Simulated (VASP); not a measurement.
# H3C2N in VASP: further runs

The runs below take H3C2N through single point, with PBEsol.

Program: VASP 6.6.1. These are calculated values, not measurements. Logs are shortened: lines on timing, memory, paths and dates and some standing lists are left out, and cuts for length are marked.

## 1. The cell of the first run

The cell holds a disordered packing, 36 atoms: a = 8.788 Å, b = 8.788 Å, c = 8.788 Å, α = 90.00°, β = 90.00°, γ = 90.00°.

## 2. Single point, PBEsol

Contents of INCAR:

```
SYSTEM = H3C2N
PREC     = Accurate       ! precision mode
ENCUT    = 520            ! plane-wave cutoff, eV
EDIFF    = 1E-6           ! SCF threshold, eV
ISMEAR   = -1             ! smearing method
SIGMA    = 0.02           ! smearing width, eV
LREAL    = Auto         
LASPH    = .True.         ! aspherical terms in the spheres
NELM     = 100            ! most SCF steps
ALGO     = Normal         ! electronic algorithm
ISIF     = 2              ! what is computed and relaxed
LWAVE    = .False.        ! write WAVECAR
LCHARG   = .True.         ! write CHGCAR
GGA      = PS             ! functional
LELF     = .True.         ! ELF
LVHAR    = .True.       
NBANDS   = 72             ! bands
```

Contents of KPOINTS:

```
Automatic mesh
0
Gamma
  1 1 1
  0 0 0
```

Contents of POSCAR:

```
H3C2N
1.0
    8.7876200000      0.0000000000      0.0000000000
    0.0000000000      8.7876200000      0.0000000000
    0.0000000000      0.0000000000      8.7876200000
C N H
12 6 18
Direct
    1.0533227427      0.3802736122      0.5490109950
    0.9774774057      0.4173712564      0.6898113482
    0.5128692410      0.1036685701      0.4404377977
    0.4447393037      0.1764755417      0.3145106411
    0.6634560894      0.8721018888      0.9974714428
    0.5682881144      0.8934842426      0.8660706767
    0.2400536209      0.6382843136      0.9646297860
    0.1212956409      0.7270227889      1.0285264952
    0.9400156129      0.7459926579      0.4551175404
    0.8872368172      0.9001754741      0.4846135814
    0.5508544976      0.3734344453      0.8811942255
    0.4808014002      0.3639893395      0.7351364761
    0.8989692317      0.4527847130      0.7854003701
    0.3887742074      0.2496466620      0.2193654255
    0.4874015945      0.8928356028      0.7576226555
    0.0637829128      0.8153857358      1.1170032386
    0.8185265180      1.0129818995      0.5163969311
    0.4178378218      0.3517448410      0.6200655012
    0.9490965699      0.3836988855      0.4660192407
    1.1372590076      0.4785482304      0.5118223137
    1.1191539916      0.2676947797      0.5543821877
    0.6169816173      0.0660474622      0.3888993835
    0.5410452432      0.1724243879      0.5333184639
    0.4344293449      0.0115958587      0.4649495540
    0.6823690601      0.7485303188      1.0084186617
    0.7859238338      0.9147300407      0.9735855670
    0.6157526156      0.9342347530      1.0909324709
    0.2243269509      0.5529028338      0.8885340968
    0.3225674301      0.7057087129      0.9029179687
    0.3186186931      0.6030187923      1.0637009793
    1.0507850817      0.7646894153      0.3857017031
    0.9433612286      0.7132306586      0.5756962636
    0.8517209438      0.6801045107      0.4024411615
    0.5542001133      0.2512511920      0.9130003346
    0.6672568909      0.4222758836      0.8590266762
    0.4971880896      0.4365573386      0.9725727785
```

Potentials or basis: VASP PAW PBE potentials, release 64 (C, N, H).

Launch:

```sh
$ cat potpaw_PBE.64/C/POTCAR potpaw_PBE.64/N/POTCAR potpaw_PBE.64/H/POTCAR > POTCAR
$ mpirun -np 1 vasp_gam > vasp.out
```

OUTCAR:

```text
SYSTEM = H3C2N
   PREC = Accurate
   ENCUT = 520
   EDIFF = 1E-6
   ISMEAR = -1
   LREAL = Auto
   LASPH = .True.
   NELM = 100
   ISIF = 2
   GGA = PS

 ion  position               nearest neighbor table
   1  0.053  0.380  0.549-  21 1.15  19 1.17  20 1.18   2 1.44
   2  0.977  0.417  0.690-  13 1.13   1 1.44
   3  0.513  0.104  0.440-  23 1.05  22 1.07  24 1.08   4 1.41
   4  0.445  0.176  0.315-  14 1.16   3 1.41
   5  0.663  0.872  0.997-  27 1.07  25 1.10  26 1.16   6 1.44
   6  0.568  0.893  0.866-  15 1.19   5 1.44
   7  0.240  0.638  0.965-  28 1.01  29 1.08  30 1.15   8 1.42
   8  0.121  0.727  0.029-  16 1.21   7 1.42
   9  0.940  0.746  0.455-  33 1.07  32 1.10  31 1.16  10 1.46
  10  0.887  0.900  0.485-  17 1.19   9 1.46
  11  0.551  0.373  0.881-  36 1.08  34 1.11  35 1.13  12 1.43
  12  0.481  0.364  0.735-  18 1.16  11 1.43
  13  0.899  0.453  0.785-   2 1.13
  14  0.389  0.250  0.219-   4 1.16
  15  0.487  0.893  0.758-   6 1.19
  16  0.064  0.815  0.117-   8 1.21
  17  0.819  0.013  0.516-  10 1.19
[... 17 lines left out ...]
  35  0.667  0.422  0.859-  11 1.13
  36  0.497  0.437  0.973-  11 1.08

  LATTYP: Found a simple cubic cell.
 ALAT       =     8.7876200000

  Lattice vectors:

 A1 = (   8.7876200000,   0.0000000000,   0.0000000000)
 A2 = (   0.0000000000,   8.7876200000,   0.0000000000)
 A3 = (   0.0000000000,   0.0000000000,   8.7876200000)

Analysis of symmetry for initial positions (statically):
=====================================================================
 Subroutine PRICEL returns:
 Original cell was already a primitive cell.

 Routine SETGRP: Setting up the symmetry group for a
 simple cubic supercell.

 Subroutine GETGRP returns: Found  1 space group operations
 (whereof  1 operations were pure point group operations)
 out of a pool of 48 trial point group operations.

The static configuration has the point symmetry C_1 .

Analysis of symmetry for dynamics (positions and initial velocities):
=====================================================================
 Subroutine PRICEL returns:
 Original cell was already a primitive cell.

 Routine SETGRP: Setting up the symmetry group for a
 simple cubic supercell.

 Subroutine GETGRP returns: Found  1 space group operations
 (whereof  1 operations were pure point group operations)
 out of a pool of 48 trial point group operations.
[... 146 lines left out ...]
   LREAL  =      T    real-space projection
   EDIFFG = 0.1E-04   stopping-criterion for IOM
   NSW    =      0    number of steps for IOM
   IBRION =     -1    ionic relax: 0-MD 1-quasi-New 2-CG
   NFREE  =      0    steps in history (QN), initial steepest desc. (CG)
   ISIF   =      2    stress and relaxation
   ISYM   =      2    0-nonsym 1-usesym 2-fastsym
   POTIM  = 0.5000    time-step for ionic-motion
   TEBEG  =    0.0;   TEEND  =   0.0 temperature during run
   PSTRESS=    0.0 pullay stress
   NELECT =      96.0000    total number of electrons
   NUPDOWN=      -1.0000    fix difference up-down
   EMIN   =  10.00;   EMAX   =-10.00  energy-range for DOS
   EFERMI =   0.00;   METHOD = LEGACY
   ISMEAR =    -1;   SIGMA  =   0.02  broadening in eV -4-tet -1-fermi 0-gaus
   EFERMI_NEDOS =   21; number of points for ismear=-14 and -15
   IALGO  =     38    algorithm
   IMIX   =      4    mixing-type and parameters
     AMIX     =   0.40;   BMIX     =  1.00
     AMIX_MAG =   1.60;   BMIX_MAG =  1.00
  volume/ion in A,a.u.               =      18.85       127.21
  Fermi-wavevector in a.u.,A,eV,Ry     =   0.853023  1.611979  9.900251  0.727648
  Thomas-Fermi vector in A             =   1.969401
   LORBIT       =      0    0 simple, 1 ext, 2 COOP (PROOUT), +10 PAW based schemes
   GGA     = PS    functional components
   LHFCALC =     F    Hartree Fock is set to
   AEXX    =    0.0000 exact exchange contribution
   IVDW    =     0    specifies the selected vdW correction
   LEPSILON=     F    determine dielectric tensor
   LRPA    =     F    only Hartree local field effects (RPA)
 non-spin polarized calculation
  energy-cutoff  :      520.00
  volume of cell :      678.60
 maximum number of plane-waves:      9139
 NGX is ok and might be reduce to    70

 number of electron      96.0000003 magnetization

 Free energy of the ion-electron system (eV)
  ---------------------------------------------------
  ext. energy  EPLUGINS =         0.00000000
  ---------------------------------------------------
  free energy    TOTEN  =      -222.30998762 eV

  energy without entropy =     -222.30998762  energy(sigma->0) =     -222.30998762

 E-fermi :  -4.3259     XC(G=0):  -5.1799

 val. band max:       -4.8809386251   @ k =   0.0000   0.0000   0.0000
 cond. band min:       0.3954384673   @ k =   0.0000   0.0000   0.0000
 fundamental gap:      5.2763770924
 Fermi energy:        -4.3259168188

 k-point     1 :       0.0000    0.0000    0.0000
  band No.  band energies     occupation
      1     -20.7629      2.00000
      2     -20.2983      2.00000
      3     -20.1419      2.00000
      4     -20.0785      2.00000
      5     -19.9520      2.00000
      6     -19.7085      2.00000
[... 52 lines left out ...]
     59       2.1699      0.00000
     60       2.2960      0.00000
 [bands above 60 left out]

------------------------ aborting loop because EDIFF is reached ----------------------------------------

  FORCE on cell =-STRESS in cart. coord.  units (eV):
  Direction    XX          YY          ZZ          XY          YZ          ZX
  --------------------------------------------------------------------------------------
  -------------------------------------------------------------------------------------
  Total       -2.6873987      0.3951313      4.4439091     -1.4592668      0.5548065      0.4104764
  in kB       -6.3449599      0.9329068     10.4920885     -3.4453353      1.3099006      0.9691365
  external PRESSURE =       1.6933451 kB  Pullay stress =       0.0000000 kB

 VOLUME and BASIS-vectors are now :
 -----------------------------------------------------------------------------
  energy-cutoff  :      520.00
  volume of cell :      678.60
      direct lattice vectors                 reciprocal lattice vectors
     8.787620000  0.000000000  0.000000000     0.113796455  0.000000000  0.000000000
     0.000000000  8.787620000  0.000000000     0.000000000  0.113796455  0.000000000
     0.000000000  0.000000000  8.787620000     0.000000000  0.000000000  0.113796455

 POSITION                                       TOTAL-FORCE (eV/Angst)
 -----------------------------------------------------------------------------------
      0.46858      3.34170      4.82450         0.278457      0.736531     -1.292016
      8.58970      3.66770      6.06180         2.636913     -1.109790     -3.452192
      4.50690      0.91100      3.87040        -0.568709     -1.417432     -2.122698
      3.90820      1.55080      2.76380        -0.742418      1.826704     -0.038864
      5.83020      7.66370      8.76540         2.089136      0.157092     -1.527620
      4.99390      7.85160      7.61070        -1.548952     -0.313922     -2.367306
[... 28 lines left out ...]
      5.86360      3.71080      7.54880        -0.227690     -0.520450      0.443463
      4.36910      3.83630      8.54660        -0.649478      0.216939      0.045373
 -----------------------------------------------------------------------------------
    total drift:                                0.047945     -0.001738      0.015195

  FREE ENERGIE OF THE ION-ELECTRON SYSTEM (eV)
  ---------------------------------------------------
  free  energy   TOTEN  =      -222.3099876209 eV

  energy  without entropy=     -222.3099876209  energy(sigma->0) =     -222.30998762
```

stdout:

```text
POSCAR found type information on POSCAR C N H
 POSCAR found :  3 types and      36 ions
 scaLAPACK will be used
 -----------------------------------------------------------------------------
|                                                                             |
|                                                                             |
|     You enforced a specific xc type in the INCAR file but a different       |
|     I HOPE YOU KNOW WHAT YOU ARE DOING!                                     |
|                                                                             |
 -----------------------------------------------------------------------------

 LDA part: xc-table for (Slater+PW92), standard interpolation
 POSCAR, INCAR and KPOINTS ok, starting setup
 FFT: planning ... GRIDC
 FFT: planning ... GRID_SOFT
 FFT: planning ... GRID
 WAVECAR not read
 entering main loop
```

It took 2.5 min on 1 thread of Intel Xeon Platinum 8259CL at 2.50GHz (Skylake/Cascade Lake), shared host; peak memory 0.69 GiB.

Results:

```
Free energy            : -222.3100 eV
Pressure               : 0.2 GPa
Largest force          : 4.851 eV/Å
Band gap on the k mesh : 5.28 eV
```

Forces on the atoms (eV/Å):
```
C    0.278  0.737 -1.292
C    2.637 -1.110 -3.452
C   -0.569 -1.417 -2.123
C   -0.742  1.827 -0.039
C    2.089  0.157 -1.528
C   -1.549 -0.314 -2.367
C    2.518  1.383  2.610
C   -1.372  3.174  3.402
C    1.487  2.242  0.307
C   -2.653  2.324  0.164
C    1.381 -0.721 -0.606
C   -0.710  0.839  0.789
N   -2.521  1.295  3.638
N   -0.085 -0.051 -0.630
N    1.410  0.190  2.035
N    1.018 -2.724 -2.997
N    2.188 -2.161 -0.557
N   -0.468  0.252 -0.709
H    1.705 -0.543  0.631
H   -1.179 -1.604  0.659
H   -0.856  1.192 -0.265
H    1.011 -1.010  0.209
H    0.071  1.072  1.274
H    0.170 -0.709  0.743
H   -0.312  0.029  0.598
H   -1.371 -0.154  0.285
H   -0.202  0.072  1.056
H   -1.275 -2.856 -1.715
H    0.170  1.226 -0.526
H   -1.153 -0.211 -0.794
H   -1.220 -1.054  0.936
H    0.934 -0.961  0.038
H   -0.419 -0.404 -0.775
H    0.467  0.297  0.513
H   -0.228 -0.520  0.443
H   -0.649  0.217  0.045
```

Stress tensor (GPa, compression positive):
```
-0.63 -0.34  0.10
-0.34  0.09  0.13
 0.10  0.13  1.05
```

Levels at points of the mesh, in eV from the valence-band top:
```csv
k point,band 45,band 46,band 47,band 48,band 49,band 50,band 51,band 52
"(0.00, 0.00, 0.00)",-0.60,-0.45,-0.21,0.00,5.28,5.89,6.15,6.31
```

Caveat: the k points lie up to 0.72 Å⁻¹ apart; the PAW data sets were made with another functional, which shifts forces and pressure a little.

## 3. Single point, PBEsol

Contents of INCAR:

```
SYSTEM = H3C2N
  PREC = Accurate
  ENCUT = 520
  EDIFF = 1E-7
  ISMEAR = -1
  SIGMA = 0.02
  LREAL = Auto
  LASPH = .TRUE.
  NELM = 100
  ALGO = Normal
  ISIF = 2
  LWAVE = .FALSE.
  LCHARG = .FALSE.
  GGA = PS
  NBANDS = 72
```

Contents of KPOINTS:

```
regular mesh
0
G
  1 1 1
  0 0 0
```

Contents of POSCAR:

```
H3C2N
1.0
    8.7876200000      0.0000000000      0.0000000000
    0.0000000000      8.7876200000      0.0000000000
    0.0000000000      0.0000000000      8.7876200000
C N H
12 6 18
Direct
    1.0509102578      0.3727858055      0.5575457291
    0.9625359312      0.4144011689      0.6790803426
    0.5199815195      0.0843117932      0.4158577635
    0.4609097799      0.1976530619      0.3115291740
    0.6411633639      0.8374622480      1.0021370974
    0.5583650636      0.8472032245      0.8578887116
    0.2216641138      0.6390695092      0.9282149205
    0.1313211086      0.7237568306      1.0515930366
    0.9900974325      0.7443767482      0.4667361584
    0.9038852386      0.8888868658      0.4898140794
    0.5452215731      0.3779066459      0.8765399505
    0.4644488496      0.3603364734      0.7345105956
    0.8894330888      0.4259401294      0.7971555438
    0.3986289803      0.2417491881      0.2068136765
    0.4783433967      0.8793279637      0.7579071466
    0.0335244355      0.7819637171      1.1169349608
    0.8458604264      1.0047771752      0.5063373246
    0.4278974284      0.3185731745      0.6179261279
    0.9946720500      0.3378730532      0.4419285313
    1.1033362845      0.4803462143      0.5277765766
    1.1511763140      0.2905337281      0.5702909320
    0.6091638009      0.1167893013      0.4967784224
    0.4281022620      0.0380649140      0.4948894012
    0.5547690956     -0.0073740103      0.3388744620
    0.6580393781      0.7202177609      1.0304724146
    0.7529001026      0.8837887847      0.9814944206
    0.5934371309      0.8882609853      1.1030745526
    0.1520320633      0.6103245247      0.8229645797
    0.3264706485      0.7124227038      0.9131596496
    0.2397691298      0.5280041695      0.9710365264
    1.0410099663      0.7406214652      0.3492868376
    1.0810663183      0.7348519850      0.5603565015
    0.9193387971      0.6273257150      0.4851484247
    0.5849137764      0.2697317362      0.9219447359
    0.6689524581      0.4160967361      0.8586283886
    0.4864229450      0.4240624879      0.9774091278
```

Potentials or basis: VASP PAW PBE potentials, release 64 (C, N, H).

Launch:

```sh
$ cat potpaw_PBE.64/C/POTCAR potpaw_PBE.64/N/POTCAR potpaw_PBE.64/H/POTCAR > POTCAR
$ mpirun -np 1 vasp_gam > vasp.out
```

Wall time 2.3 min (1 thread of Intel Xeon Platinum 8259CL at 2.50GHz (Skylake/Cascade Lake), shared host); peak memory 0.7 GiB.

Results (log left out):

| Quantity | Value |
| --- | --- |
| Free energy | -222.0869 eV |
| Pressure | -0.1 GPa |
| Largest force | 8.063 eV/Å |
| Band gap on the k mesh | 5.66 eV |

Forces in eV/Å, atoms in the order of the input:
```
C    1.867 -1.013 -3.958
C   -4.404 -0.884  6.696
C   -0.965 -0.247  0.886
C    1.184 -2.229  2.796
C    0.177 -0.473 -1.392
C   -0.168  0.850  1.755
C   -0.917  2.308  1.017
C    0.889 -1.988 -3.417
C   -0.593 -1.255  1.232
C    1.654 -3.309 -0.517
C    1.397  0.193  0.439
C    2.097  0.489  4.093
N    2.845  0.164 -4.577
N   -1.520  2.104 -2.841
N   -0.182 -0.237 -0.803
N   -0.740  0.835  1.176
N   -0.758  1.724  0.331
N   -1.803 -0.678 -3.584
H    0.124  0.314  1.809
H    0.875  0.536 -0.572
H   -1.038  0.649  0.533
H    0.290  0.181 -0.460
H    0.487  0.463 -0.858
H    0.411 -0.331  0.252
H    0.277 -1.140  0.179
H    0.812  0.344  0.108
H   -0.758  0.709  0.123
H    0.351  1.100  0.776
H   -0.656 -1.022 -0.497
H    0.897 -1.310  0.816
H   -0.282  0.168  0.664
H   -0.695  0.363 -1.047
H    0.745  2.532 -0.450
H   -0.611 -1.113 -0.140
H   -1.253  0.762 -0.107
H   -0.032  0.442 -0.462
```

Stress tensor (GPa, compression positive):
```
-0.05 -0.63  0.69
-0.63  0.40 -0.58
 0.69 -0.58 -0.64
```

Levels at points of the mesh, in eV from the valence-band top:
| k point | band 45 | band 46 | band 47 | band 48 | band 49 | band 50 | band 51 | band 52 |
| --- | --- | --- | --- | --- | --- | --- | --- | --- |
| (0.00, 0.00, 0.00) | -0.35 | -0.20 | -0.09 | 0.00 | 5.66 | 5.73 | 6.14 | 6.23 |

Caveat: the k points lie up to 0.72 Å⁻¹ apart; the PAW data sets were made with another functional, which shifts forces and pressure a little.

[end of part 1 of 2]
